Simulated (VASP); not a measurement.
# Tl2NiCl6 (P1) in VASP: single point with PBEsol

Aim: the single point of Tl2NiCl6 with PBEsol.

Everything below comes from runs of VASP 6.6.1. Logs are shortened: lines on timing, memory, paths and dates and some standing lists are left out, and cuts for length are marked.

## (1) The cell of the first run

The typed cell holds 9 atoms: a = 6.933 Å, b = 6.936 Å, c = 7.014 Å, α = 60.45°, β = 58.38°, γ = 58.31°.

## (2) Single point, PBEsol

Input file POSCAR:

```
Tl2NiCl6
1.0
    0.1386540000      4.9131320000      4.8901520000
    4.8378620000      0.0590740000      4.9697320000
    4.8814630000      5.0363130000      0.0154730000
Ni Tl Cl
1 2 6
Direct
    0.9776280000      0.9967910000      0.0247630000
    0.2518960000      0.2368770000      0.2620500000
    0.7470730000      0.7460960000      0.7520420000
    0.7454090000      0.2494520000      0.2235420000
    0.2359690000      0.7663140000      0.2359360000
    0.2233290000      0.7674070000      0.7676050000
    0.7707020000      0.2316470000      0.7508880000
    0.2285730000      0.2402870000      0.7770190000
    0.7767250000      0.7805400000      0.2231360000
```

Input file INCAR.step1:

```
SYSTEM = Tl2NiCl6
  PREC = Accurate
  ENCUT = 520
  EDIFF = 1E-6
  ISMEAR = 1
  SIGMA = 0.0277
  LREAL = .False.
  LASPH = .True.
  NELM = 100
  ALGO = Normal
  ISIF = 2
  LWAVE = .False.
  LCHARG = .True.
  LMAXMIX = 4
  GGA = PS
  NBANDS = 49
```

Input file KPOINTS.step1:

```
Automatic mesh
0
Gamma
  3 3 3
  0.5 0.5 0
```

Input file INCAR.step2:

```
SYSTEM = Tl2NiCl6
  PREC = Accurate
  ENCUT = 520
  EDIFF = 1E-6
  ISMEAR = -5
  SIGMA = 0.0277
  LREAL = .False.
  LASPH = .True.
  NELM = 100
  ALGO = Normal
  ISIF = 2
  LWAVE = .False.
  LCHARG = .False.
  LMAXMIX = 4
  GGA = PS
  LORBIT = 10
  NEDOS = 1001
  ICHARG = 11
```

Input file KPOINTS.step2:

```
regular mesh
0
Gamma
  5 5 5
  0 0 0
```

Potentials or basis: VASP PAW PBE potentials, release 64 (Ni, Tl_d, Cl).

Run with:

```bash
$ cat potpaw_PBE.64/Ni/POTCAR potpaw_PBE.64/Tl_d/POTCAR potpaw_PBE.64/Cl/POTCAR > POTCAR
$ cp INCAR.step1 INCAR
$ cp KPOINTS.step1 KPOINTS
$ mpirun -np 1 vasp_std > vasp.out
$ cp INCAR.step2 INCAR
$ cp KPOINTS.step2 KPOINTS
$ mpirun -np 1 vasp_std > vasp.out
```

OUTCAR:

```text
SYSTEM = Tl2NiCl6
   PREC = Accurate
   ENCUT = 520
   EDIFF = 1E-6
   ISMEAR = -5
   LREAL = .False.
   LASPH = .True.
   NELM = 100
   ISIF = 2
   GGA = PS
   LORBIT = 10
   ICHARG = 11

 ion  position               nearest neighbor table
   1  0.978  0.997  0.025-   9 2.06   4 2.17   5 2.32   6 2.33   7 2.40   8 2.43
   2  0.252  0.237  0.262-   7 3.30   9 3.32   4 3.33
   3  0.747  0.746  0.752-   8 3.34   5 3.38   4 3.40
   4  0.745  0.249  0.224-   1 2.17   2 3.33   3 3.40
   5  0.236  0.766  0.236-   1 2.32   3 3.38
   6  0.223  0.767  0.768-   1 2.33
   7  0.771  0.232  0.751-   1 2.40   2 3.30
   8  0.229  0.240  0.777-   1 2.43   3 3.34
   9  0.777  0.781  0.223-   1 2.06   2 3.32

  Warning from LATTYP: Got some problem with cell dimensions!
  Tried to take original basis but could not verify dimensions!
  LATTYP: Found a triclinic cell.
 ALAT       =    12.1761318629
 B/A-ratio  =     0.5760284592
 C/A-ratio  =     0.8085555179
 COS(alpha) =     0.0042498395
 COS(beta)  =     0.4015211407
 COS(gamma) =     0.8745798770

  Lattice vectors:

 A1 = (  -5.0201170000,  -9.9494450000,  -4.9056250000)
 A2 = (  -4.8814630000,  -5.0363130000,  -0.0154730000)
 A3 = (  -0.0950530000,   0.0641070000,  -9.8444110000)

Analysis of symmetry for initial positions (statically):
=====================================================================
 Subroutine PRICEL returns:
 Original cell was already a primitive cell.

 Routine SETGRP: Setting up the symmetry group for a
 triclinic supercell.

 Subroutine GETGRP returns: Found  1 space group operations
 (whereof  1 operations were pure point group operations)
 out of a pool of  2 trial point group operations.

The static configuration has the point symmetry C_1 .

Analysis of symmetry for dynamics (positions and initial velocities):
=====================================================================
 Subroutine PRICEL returns:
 Original cell was already a primitive cell.

 Routine SETGRP: Setting up the symmetry group for a
 triclinic supercell.

 Subroutine GETGRP returns: Found  1 space group operations
 (whereof  1 operations were pure point group operations)
 out of a pool of  2 trial point group operations.

The dynamic configuration has the point symmetry C_1 .

 Subroutine INISYM returns: Found  1 space group operations
[... 129 lines left out ...]
   EFERMI_NEDOS =   21; number of points for ismear=-14 and -15
   IALGO  =     38    algorithm
   IMIX   =      4    mixing-type and parameters
     AMIX     =   0.40;   BMIX     =  1.00
     AMIX_MAG =   1.60;   BMIX_MAG =  1.00
  volume/ion in A,a.u.               =      25.90       174.77
  Fermi-wavevector in a.u.,A,eV,Ry     =   1.136575  2.147815 17.576038  1.291802
  Thomas-Fermi vector in A             =   2.273280
   LORBIT       =     10    0 simple, 1 ext, 2 COOP (PROOUT), +10 PAW based schemes
   GGA     = PS    functional components
   LHFCALC =     F    Hartree Fock is set to
   AEXX    =    0.0000 exact exchange contribution
   IVDW    =     0    specifies the selected vdW correction
   LEPSILON=     F    determine dielectric tensor
   LRPA    =     F    only Hartree local field effects (RPA)
 non-spin polarized calculation
 Fermi weights with tetrahedron method with Bloechl corrections
  energy-cutoff  :      520.00
  volume of cell :      233.09
 maximum number of plane-waves:      6309
 NGX is ok and might be reduce to    54

 number of electron      78.0000001 magnetization

 Free energy of the ion-electron system (eV)
  ---------------------------------------------------
  ext. energy  EPLUGINS =         0.00000000
  ---------------------------------------------------
  free energy    TOTEN  =       -28.98611216 eV

  energy without entropy =      -28.98611216  energy(sigma->0) =      -28.98611216

 E-fermi :   1.1959     XC(G=0):  -9.0378

 val. band max:        1.1893003287   @ k =   0.4000  -0.0000   0.4000
 cond. band min:       1.3808923363   @ k =   0.4000  -0.0000   0.4000
 fundamental gap:      0.1915920076
 Fermi energy:         1.1959157446

 k-point     1 :       0.0000    0.0000    0.0000
  band No.  band energies     occupation
      1     -13.2757      2.00000
      2     -12.5055      2.00000
      3     -12.2782      2.00000
      4     -12.2529      2.00000
      5     -11.8871      2.00000
      6     -11.7822      2.00000
[... 1165 lines left out ...]
     45       7.0427      0.00000
     46       7.2157      0.00000

 [... further k-points ...]

------------------------ aborting loop because EDIFF is reached ----------------------------------------

  FORCE on cell =-STRESS in cart. coord.  units (eV):
  Direction    XX          YY          ZZ          XY          YZ          ZX
  --------------------------------------------------------------------------------------
  -------------------------------------------------------------------------------------
  Total       -3.0069659     -6.0125976     -1.2351725     -0.9378512      0.1891508     -0.5113022
  in kB      -20.6687442    -41.3283180     -8.4901080     -6.4464336      1.3001513     -3.5144975
  external PRESSURE =     -23.4957234 kB  Pullay stress =       0.0000000 kB

 VOLUME and BASIS-vectors are now :
 -----------------------------------------------------------------------------
  energy-cutoff  :      520.00
  volume of cell :      233.09
      direct lattice vectors                 reciprocal lattice vectors
     0.138654000  4.913132000  4.890152000    -0.107375409  0.103756624  0.103292912
     4.837862000  0.059074000  4.969732000     0.105333729 -0.102401975  0.099896584
     4.881463000  5.036313000  0.015473000     0.103513636  0.098540203 -0.101938264

 POSITION                                       TOTAL-FORCE (eV/Angst)
 -----------------------------------------------------------------------------------
      5.07877      4.98681      9.73492        -1.379396     -0.428296      2.938958
      2.46009      2.57136      2.41308         0.009610     -0.036732      0.010112
      7.38416      7.50206      7.37283         0.000670     -0.000099      0.007397
      2.40138      4.80286      4.88833         0.081054      0.128911     -0.227921
      4.89175      2.39286      4.96595         0.138778     -0.877278     -0.170609
      7.49061      5.00848      4.91780         0.674570      0.296645      0.038219
      4.89297      7.58195      4.93169         0.361598      0.894053     -0.194994
      4.98716      5.05051      2.32394        -0.058573      0.011458     -0.951657
      4.97307      4.98604      7.68083         0.171689      0.011337     -1.449506
 -----------------------------------------------------------------------------------
    total drift:                               -0.000566      0.000324     -0.001210

  FREE ENERGIE OF THE ION-ELECTRON SYSTEM (eV)
  ---------------------------------------------------
  free  energy   TOTEN  =       -28.9861121611 eV

  energy  without entropy=      -28.9861121611  energy(sigma->0) =      -28.98611216

 total charge

# of ion       s       p       d       tot
------------------------------------------
    1        0.424   0.556   8.181   9.162
    2        1.309   0.091   9.669  11.069
    3        1.310   0.089   9.669  11.068
    4        1.599   3.438   0.000   5.037
    5        1.600   3.410   0.000   5.010
    6        1.601   3.414   0.000   5.015
    7        1.602   3.401   0.000   5.002
    8        1.600   3.413   0.000   5.013
    9        1.600   3.462   0.000   5.061
--------------------------------------------------
tot         12.645  21.273  27.520  61.437
```

It took 13 min on 1 thread of Intel Xeon Platinum 8488C (Sapphire Rapids), shared host; peak memory 0.77 GiB.

Results:

```yaml
Valence_electrons_inside_the_program's_atomic_spheres: Ni 9.16; Tl 11.07; Cl 5.04, 5.01, 5.00, 5.06 (each value once)
```

Levels at points of the mesh, in eV from the valence-band top:
```
           k point  band 37  band 38  band 39  band 40  band 41  band 42
(0.00, 0.00, 0.00)    -0.15    -0.05    -0.01     0.83     1.18     6.19
```

Caveat: the PAW data sets were made with another functional, which shifts forces and pressure a little; spin-orbit coupling is left out, which moves the levels of the heavy elements. Spin polarisation is off, so any magnetic state and its effect on volume and gap are missing.
